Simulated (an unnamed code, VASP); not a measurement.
**Two plane-wave programs on SnO**

```
CELL_PARAMETERS angstrom
3.81370 0.00000 0.00000
0.00000 3.81370 0.00000
0.00000 0.00000 4.88691
ATOMIC_POSITIONS crystal
Sn 0.50000 0.00000 0.76463
Sn 0.00000 0.50000 0.23537
O 0.00000 0.00000 0.00000
O 0.50000 0.50000 0.00000
```

Alike in both runs: task relaxation of cell and atoms; functional revPBE; k mesh 7 × 7 × 6; occupations fermi-dirac, width 0.05 eV; no spin polarisation.

|  | VASP | unnamed code |
| --- | --- | --- |
| version | VASP 6.6.1 | unnamed code |
| potentials or method | VASP PAW PBE potentials, release 64 (Sn_d, O) | unnamed-code PAW |
| plane-wave cutoff (eV) | 600 | 420 |
| valence electrons in the cell | 40 | 40 |

|  | VASP | unnamed code | unnamed code less VASP |
| --- | --- | --- | --- |
| relaxed volume (Å³/atom) | 20.24 | 20.45 | +0.211 |
| relaxed length of the cell vector where the two differ most in proportion (Å) | 5.326 | 5.380 | +0.0537 |

VASP's potentials were made for PBE, not for revPBE.

Noted on the unnamed code's run: the volume moved by over 15 %; odd divisions of the mesh miss points on the zone boundary, where band edges often lie, so the gap on the mesh can be too wide; the plane-wave basis is chosen anew once the cell has moved, so the energies of steps on either side of that aren't comparable.

Run times:

|  | VASP | unnamed code |
| --- | --- | --- |
| wall time | not given | 27 s |
| run on | 1 core | 2 threads |
| processor | AMD EPYC 9R45 (Zen 5) | Arm Neoverse V1 |
| launch command | `mpirun -np 1 vasp_std > vasp.out` | `dft run input.yaml --threads 2 --pin off --max-ram 5632MiB --backend cpu --events-out ev --progress --plain --runs-dir out` |

Each run was timed once on a shared host, so it is rough. The unnamed code's time covers its whole relaxation, of 14 steps. The unnamed code was a development build. These times show the scale of the cost.
